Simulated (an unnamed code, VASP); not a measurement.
## Two plane-wave programs on CaPd

```
Ca Pd
1.0
     3.52660   -0.07366   -0.06079
    -0.07366    3.53291    0.00035
    -0.06079    0.00035    3.46578
Ca Pd
1 1
Direct
  0.01142 0.98420 0.03344
  0.51809 0.50853 0.49086
```

Alike in both runs: task single point; functional LDA; k mesh 6 × 6 × 6; occupations gaussian, width 0.1 eV; no spin polarisation.

```csv
,VASP,unnamed code
version,VASP 6.6.1,unnamed code
potentials or method,"VASP PAW LDA potentials, release 64 (Ca_sv, Pd), cutoff 520 eV","plane waves, PAW"
valence electrons in the cell,20,28
```

```tsv
	VASP	unnamed code	unnamed code less VASP
pressure (GPa)	-3.8	-4.1	-0.27
traceless stress, the component that is largest in VASP (GPa)	1.07	1.04	-0.025
rms of the force components (eV/Å)	0.213	0.207	-0.0056
```

LDA's correlation is that of Perdew and Zunger in VASP and of Perdew and Wang (1992) in the unnamed code. Atom by atom the forces differ by 0.006 eV/Å (rms over components). VASP's potentials hold 20 valence electrons a cell and the unnamed code's 28, so a difference there can come from the potentials and not from the codes. The unnamed code's warnings: stress scf threshold loose.
